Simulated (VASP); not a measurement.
A run of VASP 6.6.1 is set up as follows.

INCAR

```
SYSTEM = YAl3N4
PREC     = Accurate       ! precision mode
ENCUT    = 600            ! plane-wave cutoff, eV
EDIFF    = 1E-6           ! SCF threshold, eV
ISMEAR   = -1             ! smearing method
SIGMA    = 0.02           ! smearing width, eV
LREAL    = .FALSE.        ! projectors in reciprocal space
LASPH    = .TRUE.         ! aspherical terms in the spheres
NELM     = 120            ! most SCF steps
ALGO     = Normal         ! electronic algorithm
ISIF     = 2              ! what is computed and relaxed
LWAVE    = .FALSE.        ! write WAVECAR
LCHARG   = .TRUE.         ! write CHGCAR
GGA      = PE             ! functional
LELF     = .TRUE.         ! ELF
LVHAR    = .TRUE.       
NBANDS   = 30             ! bands
GGA_COMPAT= .FALSE.
```

The input KPOINTS:

```
regular mesh
0
G
  6 6 6
  0 0 0
```

The input POSCAR:

```
YAl3N4
1.0
    4.6318936854      0.0000000000      0.0000000000
    0.0000000000      4.6318936854      0.0000000000
    0.0000000000      0.0000000000      4.6318936854
Y Al N
1 3 4
Direct
    0.0000000000      0.0000000000      0.0000000000
    0.0000000000      0.5000000000      0.5000000000
    0.5000000000      0.0000000000      0.5000000000
    0.5000000000      0.5000000000      0.0000000000
    0.2721788994      0.2721788994      0.7278211006
    0.2721788994      0.7278211006      0.2721788994
    0.7278211006      0.2721788994      0.2721788994
    0.7278211006      0.7278211006      0.7278211006
```

Potentials or basis: VASP PAW PBE potentials, release 64 (Y_sv, Al, N).

Launch:

```bash
$ cat potpaw_PBE.64/Y_sv/POTCAR potpaw_PBE.64/Al/POTCAR potpaw_PBE.64/N/POTCAR > POTCAR
$ mpirun -np 1 vasp_std > vasp.out
```

(1) What does it give for the largest force?

(2) Predict the band gap on the k mesh.

(3) Predict the pressure.

Answers

(1) 0.005 eV/Å.

(2) 2.32 eV (least direct gap 3.04 eV).

(3) -0.4 GPa.

Timing: the PBE single point behind this (8 atoms in its input) needed 87 s of wall time on one MPI rank of Intel Xeon 8481C. The host was shared with other jobs, which can slow a run.
